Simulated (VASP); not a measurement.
Set up this calculation in VASP 6.6.1, as the native input.

| Property | Result |
| --- | --- |
| Task | single point |
| Functional | r2SCAN |
| Potentials or basis | VASP PAW PBE potentials, release 64 (Li_sv, W_sv) |
| Cutoff | 830 eV |
| k mesh | 7 × 7 × 7 |
| Occupations | methfessel-paxton, width 0.0169 eV |
| Spin | collinear spin |
| Starting moments | [0.06, 0.26] μB |
| Dipole correction | no |
| Further INCAR settings | ALGO = Normal; EDIFF = 1e-06; NBANDS = 20 |

Crystal: LiW.

```
Li W
1.0
     0.00000    2.32964    2.32964
     2.32964    0.00000    2.32964
     2.32964    2.32964    0.00000
Li W
1 1
Direct
  0.00000 0.00000 0.00000
  0.50000 0.50000 0.50000
```

The input as run:

POSCAR

```
LiW
1.0
    0.0000000000      2.3296430000      2.3296430000
    2.3296430000      0.0000000000      2.3296430000
    2.3296430000      2.3296430000      0.0000000000
Li W
1 1
Direct
    0.0000000000      0.0000000000      0.0000000000
    0.5000000000      0.5000000000      0.5000000000
```

INCAR.step1

```
ALGO = Normal
EDIFF = 1E-5
ENCUT = 830
GGA = PE
GGA_COMPAT = False
ISMEAR = 1
ISPIN = 2
LASPH = True
LCHARG = False
LMAXMIX = 4
LREAL = False
LWAVE = True
MAGMOM = 0.06 0.26
NBANDS = 20
NELM = 200
PREC = Accurate
SIGMA = 0.0169
```

INCAR.step2

```
ALGO = Normal
EDIFF = 1E-6
ENCUT = 830
GGA_COMPAT = False
ISIF = 2
ISMEAR = 1
ISPIN = 2
ISTART = 1
LASPH = True
LCHARG = True
LELF = True
LMAXMIX = 4
LMIXTAU = True
LORBIT = 11
LREAL = False
LVHAR = True
LWAVE = False
MAGMOM = 0.06 0.26
METAGGA = R2SCAN
NBANDS = 20
NELM = 200
PREC = Accurate
SIGMA = 0.0169
```

KPOINTS

```
k-points
0
Gamma
  7 7 7
```

Potentials or basis: VASP PAW PBE potentials, release 64 (Li_sv, W_sv).

Launch:

```sh
$ cat potpaw_PBE.64/Li_sv/POTCAR potpaw_PBE.64/W_sv/POTCAR > POTCAR
$ cp INCAR.step1 INCAR
$ mpirun -np 1 vasp_std > vasp.out
$ cp INCAR.step2 INCAR
$ mpirun -np 1 vasp_std > vasp.out
```

Results of the run:

```json
{"Pressure": "8.2 GPa", "Net moment": "-0.03 μB per cell", "Valence electrons inside the program's atomic spheres": "Li 2.27; W 11.85"}
```

Caveat: the cell stands under pressure; the PAW data sets were made with another functional, which shifts forces and pressure a little.

Run time: 4.8 min on 1 thread of Intel(R) Xeon(R) Processor (Emerald Rapids), on a shared host, peak memory 0.25 GiB.
